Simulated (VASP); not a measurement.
# Mg5Zn11Si16P32 (P1) in VASP: further runs

Mg5Zn11Si16P32 is run at these levels: PBEsol; tasks: single point.

Everything below comes from runs of VASP 6.6.1. Logs are shortened: lines on timing, memory, paths and dates and some standing lists are left out, and cuts for length are marked.

**1. The cell of the first run**

The typed cell holds 64 atoms: a = 10.941 Å, b = 10.941 Å, c = 10.333 Å, α = 90.00°, β = 90.00°, γ = 90.00°.

**2. Single point, PBEsol**

File INCAR:

```
PREC = Accurate
ENCUT = 500
EDIFF = 1E-6
ISMEAR = -1
SIGMA = 0.05
LREAL = Auto
LASPH = True
NELM = 120
ALGO = Normal
ISIF = 2
LWAVE = False
LCHARG = False
GGA = PS
ISYM = -1
NBANDS = 221
GGA_COMPAT = False
```

File KPOINTS:

```
explicit points
1
Reciprocal
  0.25000000   0.25000000   0.25000000 1
```

File POSCAR:

```
Mg5Zn11Si16P32
1.0
   10.9406240000     -0.0000580000     -0.0000140000
   -0.0000580000     10.9406240000     -0.0000140000
   -0.0000130000     -0.0000130000     10.3326630000
Mg Zn Si P
5 11 16 32
Direct
    0.0007490000      0.9989500000      0.9944190000
    0.5005840000      0.7539050000      0.2513980000
    0.2500310000      0.0001780000      0.7491680000
    0.7495760000      0.0007680000      0.7500370000
    0.2524820000      0.2491370000      0.5017850000
    0.9998970000      0.5014310000      0.9987420000
    0.5002040000      0.9986340000      0.0012780000
    0.4993450000      0.5000270000      0.0008380000
    0.9995310000      0.2531170000      0.2488090000
    0.9986860000      0.7518050000      0.2498470000
    0.5026120000      0.2503450000      0.2471320000
    0.2507400000      0.4997250000      0.7486240000
    0.7501950000      0.4999860000      0.7481280000
    0.2504790000      0.7476580000      0.4994310000
    0.7514090000      0.2488930000      0.4974460000
    0.7477800000      0.7509260000      0.5002020000
    0.0054550000      0.9986090000      0.4982270000
    0.0023290000      0.5000510000      0.4978530000
    0.4981380000      0.9964220000      0.5008070000
    0.5010940000      0.5028820000      0.4978840000
    0.2479950000      0.9980740000      0.2509640000
    0.2509300000      0.5001140000      0.2475160000
    0.7535860000      0.9987130000      0.2480210000
    0.7486720000      0.5007330000      0.2477380000
    0.2507400000      0.2517470000      0.0038450000
    0.2480310000      0.7500440000      0.0021850000
    0.7515930000      0.2459400000      0.9994480000
    0.7483540000      0.7483660000      0.9987340000
    0.9958110000      0.2482000000      0.7485300000
    0.9983950000      0.7481000000      0.7495710000
    0.4997410000      0.2495800000      0.7506460000
    0.5009350000      0.7533820000      0.7536230000
    0.1381500000      0.1256280000      0.1282750000
    0.1375880000      0.6255330000      0.1251110000
    0.6383590000      0.1229080000      0.1224200000
    0.6339040000      0.6260460000      0.1261570000
    0.1102540000      0.1264160000      0.6285640000
    0.1152380000      0.6246720000      0.6241730000
    0.6105160000      0.1248030000      0.6236590000
    0.6142820000      0.6209230000      0.6249240000
    0.3652660000      0.3737940000      0.1268770000
    0.3644340000      0.8763990000      0.1278590000
    0.8634120000      0.3737740000      0.1209980000
    0.8660580000      0.8743940000      0.1257960000
    0.3754650000      0.1134710000      0.3762950000
    0.3774700000      0.6111190000      0.3761080000
    0.8728390000      0.1121450000      0.3735360000
    0.8755990000      0.6142370000      0.3738390000
    0.1261970000      0.3873370000      0.3734490000
    0.1264520000      0.8868540000      0.3742140000
    0.6272710000      0.3898500000      0.3758800000
    0.6259600000      0.8860790000      0.3739270000
    0.1244650000      0.3659280000      0.8742260000
    0.1235870000      0.8666590000      0.8738560000
    0.6234310000      0.3642660000      0.8761380000
    0.6267240000      0.8642360000      0.8784960000
    0.3885140000      0.3742730000      0.6239810000
    0.3853490000      0.8759080000      0.6266810000
    0.8863220000      0.3761380000      0.6233470000
    0.8844150000      0.8771170000      0.6250930000
    0.3752400000      0.1353940000      0.8751160000
    0.3717570000      0.6369000000      0.8766380000
    0.8761050000      0.1373720000      0.8737310000
    0.8752290000      0.6344050000      0.8745360000
```

Potentials or basis: VASP PAW PBE potentials, release 64 (Mg, Zn, Si, P).

Started as:

```console
$ cat potpaw_PBE.64/Mg/POTCAR potpaw_PBE.64/Zn/POTCAR potpaw_PBE.64/Si/POTCAR potpaw_PBE.64/P/POTCAR > POTCAR
$ mpirun -np 1 vasp_std > vasp.out
```

OUTCAR:

```text
PREC = Accurate
   ENCUT = 500
   EDIFF = 1E-6
   ISMEAR = -1
   LREAL = Auto
   LASPH = True
   NELM = 120
   ISIF = 2
   GGA = PS
   ISYM = -1

 ion  position               nearest neighbor table
   1  0.001  0.999  0.994-  54 2.34  63 2.39  44 2.42  33 2.47
   2  0.501  0.754  0.251-  52 2.36  42 2.38  36 2.40  46 2.43
   3  0.250  0.000  0.749-  58 2.38  54 2.39  61 2.40  37 2.41
   4  0.750  0.001  0.750-  60 2.38  63 2.40  56 2.41  39 2.42
   5  0.252  0.249  0.502-  57 2.38  45 2.39  37 2.44  49 2.44
   6  1.000  0.501  0.999-  64 2.37  53 2.39  43 2.40  34 2.41
[... 56 lines left out ...]
  63  0.876  0.137  0.874-  29 2.20  27 2.23   1 2.39   4 2.40
  64  0.875  0.634  0.875-  30 2.24  28 2.26   6 2.37  13 2.40

IMPORTANT INFORMATION: All symmetrisations will be switched off!
NOSYMM: (Re-)initialisation of all symmetry stuff for point group C_1.

----------------------------------------------------------------------------------------

                                     Primitive cell

  volume of cell :    1236.7914

  direct lattice vectors                    reciprocal lattice vectors
    10.940624000 -0.000058000 -0.000014000     0.091402465  0.000000485  0.000000115
    -0.000058000 10.940624000 -0.000014000     0.000000485  0.091402465  0.000000115
    -0.000013000 -0.000013000 10.332663000     0.000000124  0.000000124  0.096780472

  length of vectors
    10.940624000 10.940624000 10.332663000     0.091402465  0.091402465  0.096780472

  position of ions in fractional coordinates (direct lattice)
     0.000749000  0.998950000  0.994419000
     0.500584000  0.753905000  0.251398000
     0.250031000  0.000178000  0.749168000
     0.749576000  0.000768000  0.750037000
     0.252482000  0.249137000  0.501785000
     0.999897000  0.501431000  0.998742000
[... 56 lines left out ...]
     0.876105000  0.137372000  0.873731000
     0.875229000  0.634405000  0.874536000

  ion indices of the primitive-cell ions
   primitive index   ion index
                 1           1
                 2           2
                 3           3
                 4           4
                 5           5
                 6           6
[... 56 lines left out ...]
                63          63
                64          64

----------------------------------------------------------------------------------------

 KPOINTS: explicit points

Read explicit list of k-points.

 Found      1 k-points:

 Following reciprocal coordinates:
            Coordinates               Weight
  0.250000  0.250000  0.250000      1.000000
   k-points           NKPTS =      1   k-points in BZ     NKDIM =      1   number of bands    NBANDS=    221
   number of dos      NEDOS =    301   number of ions     NIONS =     64
   total plane-waves  NPLWV = 512000
   dimension x,y,z NGX =    80 NGY =   80 NGZ =   80
   dimension x,y,z NGXF=   160 NGYF=  160 NGZF=  160
   ions per type =               5  11  16  32
   NGX,Y,Z   is equivalent  to a cutoff of  12.16, 12.16, 12.87 a.u.
   NGXF,Y,Z  is equivalent  to a cutoff of  24.31, 24.31, 25.74 a.u.
 SYSTEM =  unknown system
   PREC   = accura    normal or accurate (medium, high low for compatibility)
   ISTART =      0    job   : 0-new  1-cont  2-samecut
   ICHARG =      2    charge: 1-file 2-atom 10-const
   ISPIN  =      1    spin polarized calculation?
   LNONCOLLINEAR =      F non collinear calculations
   LSORBIT =      F    spin-orbit coupling
   LASPH  =      T    aspherical Exc in radial PAW
   ENCUT  =  500.0 eV  36.75 Ry    6.06 a.u.  19.95 19.95 18.84*2*pi/ulx,y,z
   NELM   =    120;   NELMIN=  2; NELMDL= -5     # of ELM steps
   EDIFF  = 0.1E-05   stopping-criterion for ELM
   LREAL  =      T    real-space projection
   EDIFFG = 0.1E-04   stopping-criterion for IOM
   NSW    =      0    number of steps for IOM
   IBRION =     -1    ionic relax: 0-MD 1-quasi-New 2-CG
   NFREE  =      0    steps in history (QN), initial steepest desc. (CG)
   ISIF   =      2    stress and relaxation
   ISYM   =     -1    0-nonsym 1-usesym 2-fastsym
   POTIM  = 0.5000    time-step for ionic-motion
   TEBEG  =    0.0;   TEEND  =   0.0 temperature during run
   PSTRESS=    0.0 pullay stress
   NELECT =     366.0000    total number of electrons
   NUPDOWN=      -1.0000    fix difference up-down
   EMIN   =  10.00;   EMAX   =-10.00  energy-range for DOS
   EFERMI =   0.00;   METHOD = LEGACY
   ISMEAR =    -1;   SIGMA  =   0.05  broadening in eV -4-tet -1-fermi 0-gaus
   EFERMI_NEDOS =   21; number of points for ismear=-14 and -15
   IALGO  =     38    algorithm
   IMIX   =      4    mixing-type and parameters
     AMIX     =   0.40;   BMIX     =  1.00
     AMIX_MAG =   1.60;   BMIX_MAG =  1.00
  volume/ion in A,a.u.               =      19.32       130.41
  Fermi-wavevector in a.u.,A,eV,Ry     =   1.090945  2.061588 16.193137  1.190162
  Thomas-Fermi vector in A             =   2.227181
   LORBIT       =      0    0 simple, 1 ext, 2 COOP (PROOUT), +10 PAW based schemes
   GGA     = PS    functional components
   LHFCALC =     F    Hartree Fock is set to
   AEXX    =    0.0000 exact exchange contribution
   IVDW    =     0    specifies the selected vdW correction
   LEPSILON=     F    determine dielectric tensor
   LRPA    =     F    only Hartree local field effects (RPA)
 non-spin polarized calculation
  energy-cutoff  :      500.00
  volume of cell :     1236.79
 maximum number of plane-waves:     31392
 NGX is ok and might be reduce to    80
   NGX = 39   NGY = 39   NGZ = 37

 number of electron     365.9999938 magnetization

 Free energy of the ion-electron system (eV)
  ---------------------------------------------------
  ext. energy  EPLUGINS =         0.00000000
  ---------------------------------------------------
  free energy    TOTEN  =      -322.44688878 eV

  energy without entropy =     -322.44688863  energy(sigma->0) =     -322.44688870

 E-fermi :   5.0893     XC(G=0):  -9.7644

 val. band max:        4.2383663942   @ k =   0.2500   0.2500   0.2500
 cond. band min:       5.9425927058   @ k =   0.2500   0.2500   0.2500
 fundamental gap:      1.7042263115
 Fermi energy:         5.0892841636

 k-point     1 :       0.2500    0.2500    0.2500
  band No.  band energies     occupation
      1      -8.2803      2.00000
      2      -7.9278      2.00000
      3      -7.8988      2.00000
      4      -7.7902      2.00000
      5      -7.6101      2.00000
      6      -7.5944      2.00000
[... 187 lines left out ...]
    194       6.8728      0.00000
    195       6.9432      0.00000
 [bands above 195 left out]

------------------------ aborting loop because EDIFF is reached ----------------------------------------

  FORCE on cell =-STRESS in cart. coord.  units (eV):
  Direction    XX          YY          ZZ          XY          YZ          ZX
  --------------------------------------------------------------------------------------
  -------------------------------------------------------------------------------------
  Total        1.5220569      0.9972085      6.7904123     -6.2425460     -5.0296627     -6.6482075
  in kB        1.9717190      1.2918143      8.7965075     -8.0867847     -6.5155787     -8.6122910
  external PRESSURE =       4.0200136 kB  Pullay stress =       0.0000000 kB

 VOLUME and BASIS-vectors are now :
 -----------------------------------------------------------------------------
  energy-cutoff  :      500.00
  volume of cell :     1236.79
      direct lattice vectors                 reciprocal lattice vectors
    10.940624000 -0.000058000 -0.000014000     0.091402465  0.000000485  0.000000115
    -0.000058000 10.940624000 -0.000014000     0.000000485  0.091402465  0.000000115
    -0.000013000 -0.000013000 10.332663000     0.000000124  0.000000124  0.096780472

 POSITION                                       TOTAL-FORCE (eV/Angst)
 -----------------------------------------------------------------------------------
      0.00812     10.92912     10.27498        -0.093296      0.386063      0.626773
      5.47665      8.24816      2.59759        -0.190887     -0.411842      0.067321
      2.73549      0.00192      7.74090        -0.125654      0.133996      0.043174
      8.20082      0.00835      7.74987        -0.240070      0.172070     -0.077878
      2.76229      2.72569      5.18477        -0.418898      0.041970     -0.032337
     10.93946      5.48590     10.31964         0.049535     -0.102761      0.082975
[... 56 lines left out ...]
      9.58512      1.50287      9.02795        -0.253689      0.799722      0.122110
      9.57550      6.94072      9.03626        -0.242456     -0.298023      0.008852
 -----------------------------------------------------------------------------------
    total drift:                               -0.002638      0.008648     -0.009416

  FREE ENERGIE OF THE ION-ELECTRON SYSTEM (eV)
  ---------------------------------------------------
  free  energy   TOTEN  =      -322.4468887781 eV

  energy  without entropy=     -322.4468886253  energy(sigma->0) =     -322.44688870
```

It took 10 min on 1 thread of Intel Xeon Platinum 8488C (Sapphire Rapids), shared host; peak memory 1.1 GiB.

Results:

```yaml
Free_energy: -322.4469 eV
Pressure: 0.4 GPa
Largest_force: 1.960 eV/Å
Band_gap_on_the_k_mesh: 1.70 eV
```

Forces on the atoms (eV/Å):
```
Mg  -0.093  0.386  0.627
Mg  -0.191 -0.412  0.067
Mg  -0.126  0.134  0.043
Mg  -0.240  0.172 -0.078
Mg  -0.419  0.042 -0.032
Zn   0.050 -0.103  0.083
Zn  -0.084  0.149  0.012
Zn  -0.068  0.043 -0.041
Zn  -0.075 -0.156  0.083
Zn   0.150 -0.226  0.119
Zn   0.107 -0.087  0.301
Zn   0.083 -0.056  0.028
Zn   0.003 -0.193  0.157
Zn   0.074  0.055  0.041
Zn  -0.141  0.061  0.171
Zn   0.135 -0.150  0.029
Si  -0.894  0.374  0.324
Si  -0.140  0.132 -0.010
Si   0.355  0.431 -0.312
Si  -0.004 -0.649  0.493
Si   0.708  0.686 -0.067
Si   0.058  0.039  0.379
Si  -0.414 -0.022  0.181
Si   0.432  0.036 -0.099
Si  -0.040 -0.143 -0.457
Si   0.219  0.591 -0.327
Si  -0.230  0.664 -0.295
Si   0.472 -0.122  0.469
Si   0.404  0.852  0.214
Si   0.169  0.440 -0.167
Si   0.096  0.183  0.019
Si  -0.067 -0.631 -0.269
P   -0.108  0.480  0.156
P   -0.708 -0.072  0.141
P   -0.508 -0.113  0.294
P    0.483 -0.613 -0.661
P   -0.629 -0.186 -0.451
P    0.177 -0.028  0.024
P   -0.108  0.469 -0.477
P    0.220  0.812  0.327
P    0.421  0.176 -0.115
P   -0.710  0.373 -0.832
P    0.273  0.196  0.291
P   -0.530 -0.742 -0.019
P    0.550 -0.686 -0.769
P   -1.004  0.135 -0.010
P    0.651  0.423  0.163
P   -0.152  0.344  0.013
P   -0.448  0.148 -0.449
P   -0.038 -0.952  0.079
P   -0.130 -0.800 -0.131
P    0.693  0.624  0.684
P   -0.037 -0.111 -0.045
P    0.280 -1.936 -0.122
P    0.279  0.125  0.020
P   -0.745 -0.232  0.242
P    0.366  0.882  0.549
P    0.470 -0.978 -0.553
P   -0.427 -0.067 -0.056
P    0.862 -0.893 -0.687
P    0.444  0.531  0.739
P    0.324 -0.329 -0.165
P   -0.254  0.800  0.122
P   -0.242 -0.298  0.009
```

Caveat: the PAW data sets were made with another functional, which shifts forces and pressure a little; a shifted mesh leaves out Γ, where band edges can lie. A k mesh can miss the band edges.

**3. Single point, PBEsol**

File INCAR:

```
ALGO = Normal ; EDIFF = 1E-6
ENCUT = 500 ; GGA = PS
GGA_COMPAT = False ; ISIF = 2
ISMEAR = -1 ; ISYM = -1
LASPH = True ; LCHARG = True
LELF = True ; LREAL = Auto
LVHAR = True ; LWAVE = False
NBANDS = 221 ; NELM = 120
PREC = Accurate ; SIGMA = 0.05
```

KPOINTS is that of step 2.

File POSCAR:

```
Mg5Zn11Si16P32
1.0
   10.8920962000     -0.0000577844     -0.0000141197
   -0.0000577427     10.8999484680     -0.0000141200
   -0.0000129397     -0.0000129493     10.4230729763
Mg Zn Si P
5 11 16 32
Direct
    0.0000430000      0.0005780000      0.9990080000
    0.4997620000      0.7503080000      0.2494980000
    0.2524570000      0.9993470000      0.7509220000
    0.7490660000      0.9976690000      0.7498580000
    0.2492110000      0.2498000000      0.4991540000
    0.0000310000      0.5000030000      0.0012420000
    0.5009380000      0.0015510000      0.0010160000
    0.4980230000      0.4998220000      0.0007690000
    0.9986980000      0.2485500000      0.2501650000
    0.0009320000      0.7499720000      0.2504920000
    0.5014250000      0.2499750000      0.2504090000
    0.2495360000      0.5003710000      0.7501870000
    0.7497420000      0.4996530000      0.7502720000
    0.2486390000      0.7505270000      0.5000760000
    0.7508860000      0.2507960000      0.4997200000
    0.7500320000      0.7481410000      0.4997440000
    0.9983200000      0.9976080000      0.4977970000
    0.9978310000      0.5030060000      0.4970490000
    0.5039960000      0.0001660000      0.4994200000
    0.5024060000      0.5004960000      0.5009270000
    0.2505310000      0.0009430000      0.2470700000
    0.2473910000      0.5001270000      0.2506170000
    0.7513040000      0.0021810000      0.2496130000
    0.7530570000      0.4978000000      0.2505410000
    0.2535820000      0.2558700000      0.0016830000
    0.2502380000      0.7454030000      0.9973720000
    0.7480290000      0.2560800000      0.0021630000
    0.7502180000      0.7444260000      0.0002700000
    0.9974600000      0.2583690000      0.7497150000
    0.0004600000      0.7418380000      0.7462640000
    0.5029680000      0.2565430000      0.7522260000
    0.5008790000      0.7449480000      0.7495940000
    0.1395370000      0.1330850000      0.1289530000
    0.1333850000      0.6249030000      0.1252760000
    0.6337100000      0.1259640000      0.1242790000
    0.6388270000      0.6158830000      0.1213780000
    0.1025580000      0.1247800000      0.6274320000
    0.1184520000      0.6213350000      0.6221590000
    0.6114630000      0.1319830000      0.6216990000
    0.6198080000      0.6238910000      0.6243900000
    0.3679710000      0.3776110000      0.1284280000
    0.3597220000      0.8789940000      0.1161310000
    0.8688100000      0.3737890000      0.1266970000
    0.8606360000      0.8691770000      0.1286060000
    0.3806640000      0.1092020000      0.3695890000
    0.3691560000      0.6106170000      0.3805440000
    0.8752830000      0.1168000000      0.3743740000
    0.8734660000      0.6190510000      0.3735140000
    0.1166080000      0.3879020000      0.3690180000
    0.1260700000      0.8842900000      0.3731790000
    0.6258900000      0.3828750000      0.3747350000
    0.6333690000      0.8892600000      0.3802910000
    0.1262620000      0.3696160000      0.8749750000
    0.1235710000      0.8518320000      0.8720510000
    0.6249760000      0.3719840000      0.8770410000
    0.6189090000      0.8577180000      0.8816840000
    0.3887990000      0.3816770000      0.6305860000
    0.3912910000      0.8689080000      0.6193330000
    0.8812530000      0.3791760000      0.6225170000
    0.8888140000      0.8659400000      0.6196180000
    0.3821100000      0.1424400000      0.8802580000
    0.3749000000      0.6291960000      0.8740070000
    0.8729990000      0.1489060000      0.8754970000
    0.8745900000      0.6297660000      0.8736850000
```

Potentials or basis: VASP PAW PBE potentials, release 64 (Mg, Zn, Si, P).

Started as:

```console
$ cat potpaw_PBE.64/Mg/POTCAR potpaw_PBE.64/Zn/POTCAR potpaw_PBE.64/Si/POTCAR potpaw_PBE.64/P/POTCAR > POTCAR
$ mpirun -np 1 vasp_std > vasp.out
```

Wall time 9.2 min (1 thread of Intel Xeon Platinum 8488C (Sapphire Rapids), shared host); peak memory 1.1 GiB.

The run converged. Its results:

```
Free energy            : -323.9170 eV
Pressure               : 0.1 GPa
Largest force          : 0.020 eV/Å
Band gap on the k mesh : 1.81 eV
```

Forces in eV/Å, atoms in the order of the input:
```
Mg   0.003  0.001  0.000
Mg   0.000  0.001  0.002
Mg   0.003  0.002  0.003
Mg   0.000 -0.003 -0.001
Mg  -0.001 -0.001  0.000
Zn   0.001 -0.001  0.001
Zn   0.002  0.000  0.000
Zn  -0.001  0.001  0.001
Zn   0.001 -0.001  0.001
Zn   0.000  0.002 -0.001
Zn   0.001  0.000  0.000
Zn  -0.001  0.000 -0.001
Zn   0.000 -0.001 -0.001
Zn   0.002  0.001 -0.001
Zn   0.001  0.000  0.000
Zn  -0.001 -0.001 -0.001
Si   0.001  0.001 -0.001
Si   0.004 -0.002  0.000
Si   0.001  0.001  0.003
Si   0.000 -0.001  0.002
Si  -0.001 -0.003 -0.002
Si   0.000 -0.001  0.002
Si  -0.001 -0.001 -0.004
Si   0.002  0.002  0.002
Si  -0.006 -0.001  0.001
Si  -0.002  0.000  0.001
Si   0.004 -0.001 -0.001
Si  -0.001  0.002 -0.001
Si   0.004 -0.003 -0.001
Si  -0.004 -0.003  0.003
Si  -0.005 -0.002 -0.003
Si  -0.003  0.000  0.000
P    0.006 -0.005 -0.007
P    0.014  0.000 -0.002
P    0.014 -0.001 -0.001
P    0.006  0.004  0.009
P    0.002  0.002  0.000
P   -0.015  0.002 -0.003
P   -0.007 -0.007  0.011
P   -0.015  0.004 -0.001
P   -0.020 -0.003  0.002
P   -0.004 -0.011  0.011
P   -0.015  0.002  0.003
P   -0.004  0.008 -0.007
P   -0.010 -0.005  0.005
P    0.009 -0.005 -0.006
P    0.000 -0.014  0.003
P    0.003 -0.017 -0.004
P    0.004  0.005  0.009
P   -0.001  0.018 -0.005
P   -0.006  0.015  0.000
P   -0.004  0.008 -0.008
P   -0.007 -0.015  0.001
P   -0.004  0.003  0.000
P    0.001 -0.015  0.003
P    0.007 -0.008 -0.012
P    0.008 -0.011 -0.010
P    0.007  0.009  0.004
P    0.016 -0.002 -0.004
P    0.011  0.007  0.010
P   -0.006  0.005 -0.005
P    0.002  0.020  0.002
P    0.002  0.000 -0.001
P    0.006  0.017 -0.002
```

Stress tensor (GPa, compression positive):
```
 0.11 -0.60 -0.61
-0.60  0.12 -0.57
-0.61 -0.57  0.11
```

Levels at points of the mesh, in eV from the valence-band top:
```tsv
k point	band 181	band 182	band 183	band 184	band 185	band 186
(0.25, 0.25, 0.25)	-0.21	-0.15	0.00	1.81	1.90	1.92
```

Caveat: the PAW data sets were made with another functional, which shifts forces and pressure a little; a shifted mesh leaves out Γ, where band edges can lie.
